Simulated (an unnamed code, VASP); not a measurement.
**Mg3Te2O in VASP and in the unnamed code**

```
CELL_PARAMETERS angstrom
4.90331 0.00000 0.00000
-2.45165 4.24639 0.00000
0.00000 0.00000 7.57821
ATOMIC_POSITIONS crystal
Mg 0.00000 0.00000 0.21595
Mg 0.00000 0.00000 0.78405
Mg 0.00000 0.00000 0.50000
Te 0.33333 0.66667 0.00000
Te 0.66667 0.33333 0.00000
O 0.00000 0.00000 0.00000
```

Alike in both runs: task relaxation of cell and atoms; functional PBE; k mesh 6 × 6 × 2; occupations gaussian, width 0.1 eV; no spin polarisation.

|  | VASP | unnamed code |
| --- | --- | --- |
| version | VASP 6.6.1 | unnamed code |
| potentials or method | VASP PAW PBE potentials, release 64 (Mg, Te, O) | scalar-relativistic, plane waves, PAW |
| plane-wave cutoff (eV) | 600 | 420 |
| valence electrons in the cell | 24 | 68 |

The unnamed code gave:

| Quantity | Value |
| --- | --- |
| gap on the k mesh at the Fermi level, each at its own relaxed structure (eV) | none |
| relaxed volume (Å³/atom) | 38.41 |
| relaxed length of the cell vector where the two differ most in proportion (Å) | 9.574 |

Question: Which values does VASP return?

Answer: gap on the k mesh at the Fermi level, each at its own relaxed structure (eV): none; relaxed volume (Å³/atom): 38.17; relaxed length of the cell vector where the two differ most in proportion (Å): 9.535.

A gap of «none» marks a metal or a gap that the smearing closes. VASP's potentials hold 24 valence electrons a cell and the unnamed code's 68, so a difference there can come from the potentials and not from the codes.

The k mesh is coarse, so the values compare programs but aren't converged. Spin-orbit coupling is off throughout. Noted on VASP's run: the volume moved by over 15 %.

Time and hardware:

|  | VASP | unnamed code |
| --- | --- | --- |
| wall time | not given | 126 s |
| run on | 1 core | 1 thread |
| processor | Intel Xeon 6975P-C (Granite Rapids) | Intel Xeon at 2.5 GHz (Skylake/Cascade Lake) |
| launch command | `mpirun -np 1 vasp_std > vasp.out` | `dft run input.yaml --threads 1 --pin off --max-ram 2560MiB --backend cpu --events-out ev --progress --plain --runs-dir out` |

Each time is that of a single run on a shared host, so it is rough. The unnamed code's time covers its whole relaxation, of 11 steps. The unnamed code was a development build.
